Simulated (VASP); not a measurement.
# PbF2 (P-3m1) in VASP: notebook, part 2 of 2

VASP 6.6.1. Earlier steps stand in the parts before.

### Step 3. Relaxation of cell and atoms, PBEsol

This run uses another cell than the first one, of 21.42 Å³/atom.

File INCAR:

```
SYSTEM = PbF2
  ALGO = Normal
  EDIFF = 1E-6
  EDIFFG = -0.01
  ENCUT = 600
  GGA = PS
  IBRION = 2
  ISIF = 3
  ISMEAR = 0
  LASPH = .TRUE.
  LCHARG = .FALSE.
  LREAL = .FALSE.
  LWAVE = .FALSE.
  NELM = 100
  NSW = 80
  PREC = Accurate
  SIGMA = 0.05
```

File KPOINTS:

```
k-points
0
G
  12 12 6
  0 0 0
```

File POSCAR:

```
PbF2
1.0
    3.5831864552      0.0000000000      0.0000000000
   -1.7915932276      3.1031304967      0.0000000000
    0.0000000000      0.0000000000      5.7804234324
Pb F
1 2
Direct
    0.0000000000      0.0000000000      0.0000000000
    0.3333333333      0.6666666667      0.2520000000
    0.6666666667      0.3333333333      0.7480000000
```

Potentials or basis: VASP PAW PBE potentials, release 64 (Pb_d, F).

On the command line:

```
cat potpaw_PBE.64/Pb_d/POTCAR potpaw_PBE.64/F/POTCAR > POTCAR
mpirun -np 1 vasp_std > vasp.out
```

OUTCAR:

```text
SYSTEM = PbF2
   EDIFF = 1E-6
   EDIFFG = -0.01
   ENCUT = 600
   GGA = PS
   IBRION = 2
   ISIF = 3
   ISMEAR = 0
   LASPH = .TRUE.
   LREAL = .FALSE.
   NELM = 100
   NSW = 80
   PREC = Accurate

 ion  position               nearest neighbor table
   1  0.000  0.000  0.000-   2 2.53   3 2.53   3 2.53   2 2.53   3 2.53   2 2.53
   2  0.333  0.667  0.252-   1 2.53   1 2.53   1 2.53
   3  0.667  0.333  0.748-   1 2.53   1 2.53   1 2.53

  LATTYP: Found a hexagonal cell.
 ALAT       =     3.5831864552
 C/A-ratio  =     1.6132075472

  Lattice vectors:

 A1 = (   3.5831864552,   0.0000000000,   0.0000000000)
 A2 = (  -1.7915932276,   3.1031304967,   0.0000000000)
 A3 = (   0.0000000000,   0.0000000000,   5.7804234324)

Analysis of symmetry for initial positions (statically):
=====================================================================
 Subroutine PRICEL returns:
 Original cell was already a primitive cell.

 Routine SETGRP: Setting up the symmetry group for a
 hexagonal supercell.

 Subroutine GETGRP returns: Found 12 space group operations
 (whereof 12 operations were pure point group operations)
 out of a pool of 24 trial point group operations.

The static configuration has the point symmetry D_3d.

Analysis of symmetry for dynamics (positions and initial velocities):
[... 271 lines left out ...]

[... ionic steps 4 to 23 ...]

--------------------------------------- Ionic step       24  -------------------------------------------

 number of electron      27.9999986 magnetization

------------------------ aborting loop because EDIFF is reached ----------------------------------------
[... 69 lines left out ...]
--------------------------------------- Ionic step       26  -------------------------------------------

 number of electron      27.9999984 magnetization

 Free energy of the ion-electron system (eV)
  ---------------------------------------------------
  ext. energy  EPLUGINS =         0.00000000
  ---------------------------------------------------
  free energy    TOTEN  =       -14.45737046 eV

  energy without entropy =      -14.45737046  energy(sigma->0) =      -14.45737046

 E-fermi :   1.4528     XC(G=0):  -9.0887

 val. band max:        1.2407938544   @ k =   0.3333   0.3333   0.5000
 cond. band min:       3.8427053869   @ k =   0.0000   0.0000   0.5000
 fundamental gap:      2.6019115325
 Fermi energy:         1.4527841332

 k-point     1 :       0.0000    0.0000    0.0000
  band No.  band energies     occupation
      1     -19.9386      2.00000
      2     -19.4689      2.00000
      3     -13.6886      2.00000
      4     -13.6237      2.00000
      5     -13.6237      2.00000
      6     -13.5733      2.00000
[... 481 lines left out ...]
      5     -13.5882      2.00000
      6     -13.5540      2.00000
[... 10 lines left out ...]
     17       8.9178      0.00000
     18      11.8387      0.00000

 [... further k-points ...]

------------------------ aborting loop because EDIFF is reached ----------------------------------------

  FORCE on cell =-STRESS in cart. coord.  units (eV):
  Direction    XX          YY          ZZ          XY          YZ          ZX
  --------------------------------------------------------------------------------------
  -------------------------------------------------------------------------------------
  Total       -0.0235484     -0.0235484     -0.0126311     -0.0000000      0.0000000      0.0000000
  in kB       -0.6550731     -0.6550731     -0.3513724     -0.0000000      0.0000000      0.0000000
  external PRESSURE =      -0.5538395 kB  Pullay stress =       0.0000000 kB
[... 18 lines left out ...]
  FREE ENERGIE OF THE ION-ELECTRON SYSTEM (eV)
  ---------------------------------------------------
  free  energy   TOTEN  =       -14.4573704596 eV

  energy  without entropy=      -14.4573704596  energy(sigma->0) =      -14.45737046

 reached required accuracy - stopping structural energy minimisation
```

Wall time 16 min (1 thread of Intel Xeon 6975P-C (Granite Rapids), shared host); peak memory 0.32 GiB.

Results:

| Item | Value |
| --- | --- |
| Free energy | -14.4574 eV |
| Relaxed volume | 19.20 Å³/atom |
| Relaxed cell | a = 3.907 Å, b = 3.907 Å, c = 4.356 Å, α = 90.00°, β = 90.00°, γ = 120.00° |
| Space group after relaxing (to 0.1 Å) | P-3m1 (No. 164) |
| Energy gained by relaxing | 179.4 meV/atom |
| Ionic steps | 26 |
| Pressure after relaxing | -0.1 GPa |
| Largest force after relaxing | 0.010 eV/Å |
| Band gap on the k mesh | 2.60 eV (least direct gap 3.65 eV) |

Forces in eV/Å, atoms in the order of the input:
```
Pb   0.000  0.000  0.000
F    0.000  0.000 -0.010
F    0.000  0.000  0.010
```

Step by step:
```
step  energy change (eV)  largest force (eV/Å)  pressure (GPa)  volume (Å³)
   1              0.0000                1.1780           -2.51        64.27
   2             -0.2416                0.4575            1.67        61.11
   3             -0.2991                0.0924            5.48        58.70
   4             -0.4641                0.1041            1.81        61.24
   5             -0.5121                0.2702           -2.29        64.29
   6             -0.5172                0.2352           -1.25        63.48
   7             -0.5296                0.1284           -0.80        62.83
   8             -0.5354                0.0012           -0.27        61.97
   9             -0.5354                0.0056           -0.24        61.94
  10             -0.5356                0.0219            0.05        61.69
  11             -0.5356                0.0190           -0.01        61.73
  12             -0.5357                0.0168            0.00        61.69
  13             -0.5358                0.0113           -0.02        61.56
  14             -0.5360                0.0004           -0.04        61.31
  15             -0.5361                0.0225           -0.10        60.80
  16             -0.5362                0.0208           -0.07        60.72
  17             -0.5363                0.0157            0.00        60.45
  18             -0.5365                0.0052            0.16        59.93
  19             -0.5366                0.0068            0.14        59.86
  20             -0.5370                0.0128            0.04        59.64
  21             -0.5374                0.0232           -0.11        59.21
  22             -0.5375                0.0426           -0.43        58.35
  23             -0.5376                0.0335           -0.27        58.76
  24             -0.5378                0.0283           -0.23        58.53
  25             -0.5380                0.0139           -0.10        57.82
  26             -0.5381                0.0095           -0.06        57.59
```

Final structure:
```
Pb F
1.0
     3.90747    0.00000    0.00000
    -1.95374    3.38397    0.00000
     0.00000    0.00000    4.35572
Pb F
1 2
Direct
  0.00000 0.00000 0.00000
  0.33333 0.66667 0.23112
  0.66667 0.33333 0.76888
```

Caveat: a cell axis changed by over 15 % at a fixed basis, so the end point is rough; the PAW data sets were made with another functional, which shifts forces and pressure a little; spin-orbit coupling is left out, which moves the levels of the heavy elements. A k mesh can miss the band edges.
